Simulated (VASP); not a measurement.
**Al: single point with PBEsol+D4**

Crystal: Al.

```
Al
1.0
     0.00000    1.99172    1.99172
     1.99172    0.00000    1.99172
     1.99172    1.99172    0.00000
Al
1
Direct
  0.00000 0.00000 0.00000
```

| Property | Result |
| --- | --- |
| Program | VASP 6.6.1 |
| Task | single point |
| Functional | PBEsol |
| Dispersion | D4 |
| Potentials or basis | VASP PAW PBE potentials, release 64 (Al) |
| Cutoff | 500 eV |
| k mesh | 18 × 18 × 18 |
| Occupations | gaussian, width 0.1 eV |
| Spin | no spin polarisation |

* Pressure: 0.1 GPa
* Band gap on the k mesh: zero (an odd number of electrons rules out a gap without spin polarisation)
* Dispersion energy per atom: -0.208 eV

Levels at points of the mesh, in eV from the Fermi level:
| k point | band 1 | band 2 | band 3 | band 4 |
| --- | --- | --- | --- | --- |
| (0.00, 0.00, 0.00) | -11.42 | 12.84 | 12.84 | 12.84 |
| (0.50, 0.00, 0.00) | -4.76 | -4.43 | 11.64 | 11.64 |
| (0.50, 0.50, 0.00) | -3.02 | -1.61 | 5.27 | 5.80 |

It took 8.9 s on 1 thread of Intel Xeon 8481C, with other jobs on the host, peak memory 0.14 GiB.

Caveat: the PAW data sets were made with another functional, which shifts forces and pressure a little.
